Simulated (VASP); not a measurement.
Here is a VASP 6.6.1 calculation.

INCAR

```
SYSTEM = C8O
ALGO     = Normal         ! electronic algorithm
DIPOL    = 0.5 0.5 0.482
EDIFF    = 1E-6           ! SCF threshold, eV
ENCUT    = 520            ! plane-wave cutoff, eV
GGA      = PS             ! functional
IDIPOL   = 3            
ISIF     = 2              ! what is computed and relaxed
ISMEAR   = 0              ! smearing method
ISPIN    = 2              ! spin polarisation
LASPH    = .True.         ! aspherical terms in the spheres
LCHARG   = .True.         ! write CHGCAR
LDIPOL   = .True.       
LELF     = .True.         ! ELF
LORBIT   = 11             ! projections on sites
LREAL    = .False.        ! projectors in reciprocal space
LVACPOTAV= .True.       
LVHAR    = .True.       
LWAVE    = .False.        ! write WAVECAR
MAGMOM   = 0 0 0 0 0 0 0 0 2 ! initial moments
NBANDS   = 33             ! bands
NELM     = 150            ! most SCF steps
PREC     = Accurate       ! precision mode
SIGMA    = 0.05           ! smearing width, eV
```

KPOINTS

```
k-points
0
Gamma
  12 12 1
  0 0 0
```

POSCAR

```
C8O
1.0
    2.5129226041      0.0000000000      0.0000000000
   -1.2564613021      2.1762548129      0.0000000000
    0.0000000000      0.0000000000     25.6683263218
C O
8 1
Direct
    0.3333333333      0.6666666667      0.3311474185
    0.0000000000      0.0000000000      0.3511311203
    0.0000000000      0.0000000000      0.4110822257
    0.6666666667      0.3333333333      0.4310659274
    0.6666666667      0.3333333333      0.4910647942
    0.3333333333      0.6666666667      0.5113068284
    0.3333333333      0.6666666667      0.5706559148
    0.0000000000      0.0000000000      0.5940928303
    0.0000000000      0.0000000000      0.6448224420
```

Potentials or basis: VASP PAW PBE potentials, release 64 (C, O).

Launch:

```bash
$ cat potpaw_PBE.64/C/POTCAR potpaw_PBE.64/O/POTCAR > POTCAR
$ mpirun -np 1 vasp_std > vasp.out
```

Question: Estimate the site moments.

Answer: C -0.00, +0.00, +0.01, +0.07, -0.02 (each value once); O +0.39 μB.

Question: Predict the net moment.

Answer: 0.51 μB per cell.

Question: What does it give for the largest force?

Answer: 4.860 eV/Å.

Forces on the atoms (eV/Å):
```
C    0.000  0.000  4.177
C    0.000  0.000 -4.860
C    0.000  0.000  0.944
C    0.000  0.000 -0.381
C    0.000  0.000  0.143
C    0.000  0.000 -0.063
C    0.000  0.000  0.188
C    0.000  0.000 -0.742
O    0.000  0.000  0.594
```

Caveat: a moment this small can come from the mesh or the smearing; the PAW data sets were made with another functional, which shifts forces and pressure a little.

Time and hardware: the PBEsol single point behind this (9 atoms in its input) took 6 min on one MPI rank of AMD EPYC 9R45 (Zen 5). The host was shared with other jobs.
